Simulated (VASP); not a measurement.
# Pb (P6_3/mmc) in VASP: single point with PBEsol

Aim: the single point of Pb with PBEsol.

All numbers are computed with VASP 6.6.1; they aren't measurements. Logs are shortened: lines on timing, memory, paths and dates and some standing lists are left out, and cuts for length are marked.

**1. The cell of the first run**

Symmetry: P6_3/mmc, No. 194, hexagonal system. The conventional cell has a = 3.747 Å, b = 3.747 Å, c = 11.114 Å, α = 90.00°, β = 90.00°, γ = 120.00°. Within 2.9 Å of Pb (site symmetry -6m2) lie 3 Pb at 2.16 Å. Pb (site symmetry -6m2) has 3 Pb at 2.16 Å within 2.9 Å.

**2. Single point, PBEsol**

The input, INCAR:

```
SYSTEM = Pb
  PREC = Accurate
  ENCUT = 520
  EDIFF = 1E-6
  ISMEAR = 0
  SIGMA = 0.1
  LREAL = .False.
  LASPH = .True.
  NELM = 100
  ALGO = Fast
  ISIF = 2
  LWAVE = .False.
  LCHARG = .True.
  GGA = PS
  LELF = .True.
  LVHAR = .True.
  NBANDS = 36
```

The input, KPOINTS:

```
Automatic mesh
0
Gamma
  6 6 2
  0 0 0
```

The input, POSCAR:

```
Pb
1.0
    3.7469721922      0.0000000000      0.0000000000
   -1.8734860961      3.2449731057      0.0000000000
    0.0000000000      0.0000000000     11.1139939756
Pb
4
Direct
    0.0000000000      0.0000000000      0.2500000000
    0.0000000000      0.0000000000      0.7500000000
    0.3333333333      0.6666666667      0.2500000000
    0.6666666667      0.3333333333      0.7500000000
```

Potentials or basis: VASP PAW PBE potentials, release 64 (Pb_d).

The run is started by

```bash
$ cat potpaw_PBE.64/Pb_d/POTCAR > POTCAR
$ mpirun -np 1 vasp_std > vasp.out
```

OUTCAR:

```text
SYSTEM = Pb
   PREC = Accurate
   ENCUT = 520
   EDIFF = 1E-6
   ISMEAR = 0
   LREAL = .False.
   LASPH = .True.
   NELM = 100
   ISIF = 2
   GGA = PS

 ion  position               nearest neighbor table
   1  0.000  0.000  0.250-   3 2.16   3 2.16   3 2.16
   2  0.000  0.000  0.750-   4 2.16   4 2.16   4 2.16
   3  0.333  0.667  0.250-   1 2.16   1 2.16   1 2.16
   4  0.667  0.333  0.750-   2 2.16   2 2.16   2 2.16

  LATTYP: Found a hexagonal cell.
 ALAT       =     3.7469721922
 C/A-ratio  =     2.9661266232

  Lattice vectors:

 A1 = (   3.7469721922,   0.0000000000,   0.0000000000)
 A2 = (  -1.8734860961,   3.2449731057,   0.0000000000)
 A3 = (   0.0000000000,   0.0000000000,  11.1139939756)

Analysis of symmetry for initial positions (statically):
=====================================================================
 Subroutine PRICEL returns:
 Original cell was already a primitive cell.

 Routine SETGRP: Setting up the symmetry group for a
 hexagonal supercell.

 Subroutine GETGRP returns: Found 24 space group operations
 (whereof 12 operations were pure point group operations)
 out of a pool of 24 trial point group operations.

The static configuration has the point symmetry D_3d.
 The point group associated with its full space group is D_6h.

Analysis of symmetry for dynamics (positions and initial velocities):
=====================================================================
 Subroutine PRICEL returns:
 Original cell was already a primitive cell.

 Routine SETGRP: Setting up the symmetry group for a
 hexagonal supercell.

 Subroutine GETGRP returns: Found 24 space group operations
 (whereof 12 operations were pure point group operations)
 out of a pool of 24 trial point group operations.

The dynamic configuration has the point symmetry D_3d.
 The point group associated with its full space group is D_6h.

 Subroutine INISYM returns: Found 24 space group operations
 (whereof 12 operations are pure point group operations),
 and found     1 'primitive' translations

----------------------------------------------------------------------------------------

                                     Primitive cell

  volume of cell :     135.1331

  direct lattice vectors                    reciprocal lattice vectors
     3.746972192  0.000000000  0.000000000     0.266882151  0.154084482  0.000000000
    -1.873486096  3.244973106  0.000000000     0.000000000  0.308168964  0.000000000
     0.000000000  0.000000000 11.113993976     0.000000000  0.000000000  0.089976655

  length of vectors
     3.746972192  3.746972192 11.113993976     0.308168964  0.308168964  0.089976655

  position of ions in fractional coordinates (direct lattice)
     0.000000000  0.000000000  0.250000000
     0.000000000  0.000000000  0.750000000
     0.333333333  0.666666667  0.250000000
     0.666666667  0.333333333  0.750000000

  ion indices of the primitive-cell ions
   primitive index   ion index
                 1           1
                 2           2
                 3           3
                 4           4

----------------------------------------------------------------------------------------

 KPOINTS: Automatic mesh

Automatic generation of k-mesh.
 Grid dimensions read from file:
 generate k-points for:    6    6    2

 Generating k-lattice:

  Cartesian coordinates                     Fractional coordinates (reciprocal lattice)
     0.044480359  0.025680747  0.000000000     0.166666667 -0.000000000  0.000000000
     0.000000000  0.051361494  0.000000000     0.000000000  0.166666667  0.000000000
     0.000000000  0.000000000  0.044988327     0.000000000  0.000000000  0.500000000

  Length of vectors
     0.051361494  0.051361494  0.044988327

  Shift w.r.t. Gamma in fractional coordinates (k-lattice)
     0.000000000  0.000000000  0.000000000

 Subroutine IBZKPT returns following result:
 ===========================================

 Found     14 irreducible k-points:

 Following reciprocal coordinates:
            Coordinates               Weight
  0.000000  0.000000  0.000000      1.000000
  0.166667 -0.000000  0.000000      6.000000
  0.333333 -0.000000  0.000000      6.000000
  0.500000  0.000000  0.000000      3.000000
  0.166667  0.166667  0.000000      6.000000
  0.333333  0.166667  0.000000     12.000000
  0.333333  0.333333  0.000000      2.000000
  0.000000  0.000000  0.500000      1.000000
  0.166667 -0.000000  0.500000      6.000000
  0.333333 -0.000000  0.500000      6.000000
  0.500000  0.000000  0.500000      3.000000
  0.166667  0.166667  0.500000      6.000000
  0.333333  0.166667  0.500000     12.000000
  0.333333  0.333333  0.500000      2.000000
   k-points           NKPTS =     14   k-points in BZ     NKDIM =     14   number of bands    NBANDS=     36
   number of dos      NEDOS =    301   number of ions     NIONS =      4
   total plane-waves  NPLWV =  65856
   dimension x,y,z NGX =    28 NGY =   28 NGZ =   84
   dimension x,y,z NGXF=    56 NGYF=   56 NGZF=  168
   ions per type =               4
   NGX,Y,Z   is equivalent  to a cutoff of  12.42, 12.42, 12.56 a.u.
   NGXF,Y,Z  is equivalent  to a cutoff of  24.85, 24.85, 25.13 a.u.
 SYSTEM =  Pb
   PREC   = accura    normal or accurate (medium, high low for compatibility)
   ISTART =      0    job   : 0-new  1-cont  2-samecut
   ICHARG =      2    charge: 1-file 2-atom 10-const
   ISPIN  =      1    spin polarized calculation?
   LNONCOLLINEAR =      F non collinear calculations
   LSORBIT =      F    spin-orbit coupling
   LASPH  =      T    aspherical Exc in radial PAW
   ENCUT  =  520.0 eV  38.22 Ry    6.18 a.u.   6.97  6.97 20.66*2*pi/ulx,y,z
   NELM   =    100;   NELMIN=  2; NELMDL= -5     # of ELM steps
   EDIFF  = 0.1E-05   stopping-criterion for ELM
   LREAL  =      F    real-space projection
   EDIFFG = 0.1E-04   stopping-criterion for IOM
   NSW    =      0    number of steps for IOM
   IBRION =     -1    ionic relax: 0-MD 1-quasi-New 2-CG
   NFREE  =      0    steps in history (QN), initial steepest desc. (CG)
   ISIF   =      2    stress and relaxation
   ISYM   =      2    0-nonsym 1-usesym 2-fastsym
   POTIM  = 0.5000    time-step for ionic-motion
   TEBEG  =    0.0;   TEEND  =   0.0 temperature during run
   PSTRESS=    0.0 pullay stress
   NELECT =      56.0000    total number of electrons
   NUPDOWN=      -1.0000    fix difference up-down
   EMIN   =  10.00;   EMAX   =-10.00  energy-range for DOS
   EFERMI =   0.00;   METHOD = LEGACY
   ISMEAR =     0;   SIGMA  =   0.10  broadening in eV -4-tet -1-fermi 0-gaus
   EFERMI_NEDOS =   21; number of points for ismear=-14 and -15
   IALGO  =     68    algorithm
   IMIX   =      4    mixing-type and parameters
     AMIX     =   0.40;   BMIX     =  1.00
     AMIX_MAG =   1.60;   BMIX_MAG =  1.00
  volume/ion in A,a.u.               =      33.78       227.98
  Fermi-wavevector in a.u.,A,eV,Ry     =   1.220535  2.306477 20.268679  1.489706
  Thomas-Fermi vector in A             =   2.355749
   LORBIT       =      0    0 simple, 1 ext, 2 COOP (PROOUT), +10 PAW based schemes
   GGA     = PS    functional components
   LHFCALC =     F    Hartree Fock is set to
   AEXX    =    0.0000 exact exchange contribution
   IVDW    =     0    specifies the selected vdW correction
   LEPSILON=     F    determine dielectric tensor
   LRPA    =     F    only Hartree local field effects (RPA)
 non-spin polarized calculation
 RMM-DIIS sequential band-by-band and
 Gauss-broadening in eV      SIGMA  =   0.10
  energy-cutoff  :      520.00
  volume of cell :      135.13
 maximum number of plane-waves:      3660
 NGX is ok and might be reduce to    28
   NGX = 13   NGY = 13   NGZ = 41

 number of electron      56.0000003 magnetization

 Free energy of the ion-electron system (eV)
  ---------------------------------------------------
  ext. energy  EPLUGINS =         0.00000000
  ---------------------------------------------------
  free energy    TOTEN  =        11.18628233 eV

  energy without entropy =       11.18628308  energy(sigma->0) =       11.18628270

 E-fermi :   6.9279     XC(G=0):  -8.6498

 val. band max:        6.6389400956   @ k =   0.3333   0.3333   0.0000
 cond. band min:       7.2235300515   @ k =   0.5000   0.0000   0.0000
 fundamental gap:      0.5845899559
 Fermi energy:         6.9279173422

 k-point     1 :       0.0000    0.0000    0.0000
  band No.  band energies     occupation
      1     -15.3621      2.00000
      2     -15.3620      2.00000
      3     -14.3756      2.00000
      4     -14.3756      2.00000
      5     -14.3756      2.00000
      6     -14.3756      2.00000
[... 28 lines left out ...]
     35      12.7008      0.00000
     36      12.7299      0.00000

 k-point     2 :       0.1667   -0.0000    0.0000
  band No.  band energies     occupation
      1     -15.4122      2.00000
      2     -15.4122      2.00000
      3     -14.9279      2.00000
      4     -14.9279      2.00000
      5     -14.7809      2.00000
      6     -14.7809      2.00000
[... 28 lines left out ...]
     35      12.7157      0.00000
     36      12.8746      0.00000

 k-point     3 :       0.3333   -0.0000    0.0000
  band No.  band energies     occupation
      1     -15.8448      2.00000
      2     -15.8448      2.00000
      3     -15.5345      2.00000
      4     -15.5345      2.00000
      5     -14.8019      2.00000
      6     -14.8018      2.00000
[... 28 lines left out ...]
     35      13.2291      0.00000
     36      13.5430      0.00000

 k-point     4 :       0.5000    0.0000    0.0000
  band No.  band energies     occupation
      1     -16.0757      2.00000
      2     -16.0757      2.00000
      3     -15.7558      2.00000
      4     -15.7558      2.00000
      5     -14.7181      2.00000
      6     -14.7181      2.00000
[... 28 lines left out ...]
     35      12.4954      0.00000
     36      12.6668      0.00000

 k-point     5 :       0.1667    0.1667    0.0000
  band No.  band energies     occupation
      1     -15.8416      2.00000
      2     -15.8416      2.00000
      3     -15.1490      2.00000
      4     -15.1490      2.00000
      5     -14.9674      2.00000
      6     -14.9674      2.00000
[... 28 lines left out ...]
     35      12.2069      0.00000
     36      12.2244      0.00000

 k-point     6 :       0.3333    0.1667    0.0000
  band No.  band energies     occupation
      1     -16.2867      2.00000
      2     -16.2867      2.00000
      3     -15.3865      2.00000
      4     -15.3865      2.00000
      5     -14.8587      2.00000
      6     -14.8586      2.00000
[... 28 lines left out ...]
     35      11.5348      0.00000
     36      12.4505      0.00000

 k-point     7 :       0.3333    0.3333    0.0000
  band No.  band energies     occupation
      1     -16.5033      2.00000
      2     -16.5033      2.00000
      3     -15.0869      2.00000
      4     -15.0869      2.00000
      5     -15.0869      2.00000
      6     -15.0869      2.00000
[... 28 lines left out ...]
     35      12.0527      0.00000
     36      15.3455      0.00000

 k-point     8 :       0.0000    0.0000    0.5000
  band No.  band energies     occupation
      1     -15.3621      2.00000
      2     -15.3621      2.00000
      3     -14.3756      2.00000
      4     -14.3756      2.00000
      5     -14.3756      2.00000
      6     -14.3756      2.00000
[... 28 lines left out ...]
     35      12.7245      0.00000
     36      12.7245      0.00000

 k-point     9 :       0.1667   -0.0000    0.5000
  band No.  band energies     occupation
      1     -15.4122      2.00000
      2     -15.4122      2.00000
      3     -14.9279      2.00000
      4     -14.9279      2.00000
      5     -14.7809      2.00000
      6     -14.7809      2.00000
[... 28 lines left out ...]
     35      12.7086      0.00000
     36      14.1149      0.00000

 k-point    10 :       0.3333   -0.0000    0.5000
  band No.  band energies     occupation
      1     -15.8448      2.00000
      2     -15.8448      2.00000
      3     -15.5345      2.00000
      4     -15.5345      2.00000
      5     -14.8018      2.00000
      6     -14.8018      2.00000
[... 28 lines left out ...]
     35      13.2879      0.00000
     36      13.2879      0.00000

 k-point    11 :       0.5000    0.0000    0.5000
  band No.  band energies     occupation
      1     -16.0757      2.00000
      2     -16.0757      2.00000
      3     -15.7558      2.00000
      4     -15.7558      2.00000
      5     -14.7181      2.00000
      6     -14.7181      2.00000
[... 28 lines left out ...]
     35      12.0529      0.00000
     36      12.0530      0.00000

 k-point    12 :       0.1667    0.1667    0.5000
  band No.  band energies     occupation
      1     -15.8416      2.00000
      2     -15.8416      2.00000
      3     -15.1490      2.00000
      4     -15.1490      2.00000
      5     -14.9673      2.00000
      6     -14.9673      2.00000
[... 28 lines left out ...]
     35      12.1984      0.00000
     36      12.2167      0.00000

 k-point    13 :       0.3333    0.1667    0.5000
  band No.  band energies     occupation
      1     -16.2867      2.00000
      2     -16.2867      2.00000
      3     -15.3865      2.00000
      4     -15.3865      2.00000
      5     -14.8587      2.00000
      6     -14.8587      2.00000
[... 28 lines left out ...]
     35      11.9440      0.00000
     36      11.9440      0.00000

 k-point    14 :       0.3333    0.3333    0.5000
  band No.  band energies     occupation
      1     -16.5033      2.00000
      2     -16.5033      2.00000
      3     -15.0869      2.00000
      4     -15.0869      2.00000
      5     -15.0869      2.00000
      6     -15.0869      2.00000
[... 28 lines left out ...]
     35      13.1203      0.00000
     36      13.1320      0.00000

------------------------ aborting loop because EDIFF is reached ----------------------------------------

  FORCE on cell =-STRESS in cart. coord.  units (eV):
  Direction    XX          YY          ZZ          XY          YZ          ZX
  --------------------------------------------------------------------------------------
  -------------------------------------------------------------------------------------
  Total      119.6450216    119.6450216     -0.3971204      0.0000000      0.0000000      0.0000000
  in kB     1418.5462048   1418.5462047     -4.7083753      0.0000000      0.0000000      0.0000000
  external PRESSURE =     944.1280114 kB  Pullay stress =       0.0000000 kB

 VOLUME and BASIS-vectors are now :
 -----------------------------------------------------------------------------
  energy-cutoff  :      520.00
  volume of cell :      135.13
      direct lattice vectors                 reciprocal lattice vectors
     3.746972192  0.000000000  0.000000000     0.266882151  0.154084482  0.000000000
    -1.873486096  3.244973106  0.000000000     0.000000000  0.308168964  0.000000000
     0.000000000  0.000000000 11.113993976     0.000000000  0.000000000  0.089976655

 POSITION                                       TOTAL-FORCE (eV/Angst)
 -----------------------------------------------------------------------------------
      0.00000      0.00000      2.77850        -0.000000      0.000000      0.000000
      0.00000      0.00000      8.33550         0.000000     -0.000000      0.000000
     -0.00000      2.16332      2.77850        -0.000000      0.000000     -0.000000
      1.87349      1.08166      8.33550        -0.000000     -0.000000      0.000000
 -----------------------------------------------------------------------------------
    total drift:                                0.000000     -0.000000      0.000000

  FREE ENERGIE OF THE ION-ELECTRON SYSTEM (eV)
  ---------------------------------------------------
  free  energy   TOTEN  =        11.1862823282 eV

  energy  without entropy=       11.1862830766  energy(sigma->0) =       11.18628270
```

Run time: 81 s. Hardware: 1 thread of Intel Xeon Platinum 8259CL at 2.50GHz (Skylake/Cascade Lake), shared host; peak memory 0.25 GiB.

What came out:

| Quantity | Value |
| --- | --- |
| Free energy | 11.1863 eV |
| Pressure | 94.4 GPa |
| Band gap on the k mesh | zero (band 28 reaches 7.62 eV, above the bottom of band 29 at 6.32 eV) |

Caveat: the PAW data sets were made with another functional, which shifts forces and pressure a little; spin-orbit coupling is left out, which moves the levels of the heavy elements.
